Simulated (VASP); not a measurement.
Input of a VASP 6.6.1 run:

The input INCAR:

```
SYSTEM = Mo5S8
PREC     = Accurate       ! precision mode
ENCUT    = 400            ! plane-wave cutoff, eV
EDIFF    = 1E-6           ! SCF threshold, eV
ISMEAR   = 0              ! smearing method
SIGMA    = 0.05           ! smearing width, eV
LREAL    = .False.        ! projectors in reciprocal space
LASPH    = .True.         ! aspherical terms in the spheres
NELM     = 120            ! most SCF steps
ALGO     = Normal         ! electronic algorithm
ISIF     = 2              ! what is computed and relaxed
LWAVE    = .False.        ! write WAVECAR
LCHARG   = .False.        ! write CHGCAR
GGA      = CA             ! functional
NBANDS   = 71             ! bands
GGA_COMPAT= .False.      
NELMDL   = -8
```

KPOINTS

```
regular mesh
0
Gamma
  2 2 1
  0 0 0
```

The input POSCAR:

```
Mo5S8
1.0
    6.3600000000      0.0000000000      0.0000000000
   -3.1800000000      5.5079220000      0.0000000000
    0.0000000000      0.0000000000     14.1500000000
Mo S
5 8
Direct
    0.0021782657      0.0029757139      0.1841515194
    0.0022630310      0.4978062507      0.1842437456
    0.5004496562     -0.0003736436      0.1830291873
    0.4970904809      0.4978897668      0.1841486926
    0.5004272797     -0.0003438683      0.3792210601
    0.3275054034      0.1725601779      0.3004910247
    0.3354298965      0.1646343213      0.0769400000
    0.3275314657      0.6534604157      0.3006989399
    0.3353783084      0.6694798873      0.0770260071
    0.8466613183      0.1725616303      0.3007218375
    0.8305972860      0.1646920563      0.0770286926
    0.8338305531      0.6662296598      0.2895110954
    0.8339366942      0.6661394261      0.0769224735
```

Potentials or basis: VASP PAW LDA potentials, release 64 (Mo_sv, S).

Run with:

```sh
$ cat potpaw_LDA.64/Mo_sv/POTCAR potpaw_LDA.64/S/POTCAR > POTCAR
$ mpirun -np 1 vasp_std > vasp.out
```

Q: What does it give for the band gap on the k mesh?

A: Zero (bands 59 and 60 overlap by 0.15 eV).

Q: What does it give for the largest force?

A: 0.060 eV/Å.

Forces on the atoms (eV/Å):
```
Mo  -0.001 -0.016 -0.008
Mo  -0.013  0.007 -0.010
Mo   0.007 -0.003 -0.017
Mo   0.013  0.009 -0.008
Mo   0.007 -0.004  0.060
S   -0.014  0.008  0.013
S    0.002 -0.001 -0.010
S   -0.001 -0.008  0.006
S    0.003  0.005 -0.017
S    0.006  0.005  0.005
S   -0.003 -0.005 -0.018
S   -0.001  0.001  0.015
S   -0.004  0.002 -0.011
```

Caveat: the k points lie up to 0.57 Å⁻¹ apart.

Run time: the LDA single point behind this (13 atoms in its input) needed 7.1 min on one MPI rank of Intel Xeon 8259CL. The host was shared with other jobs, which can slow a run.
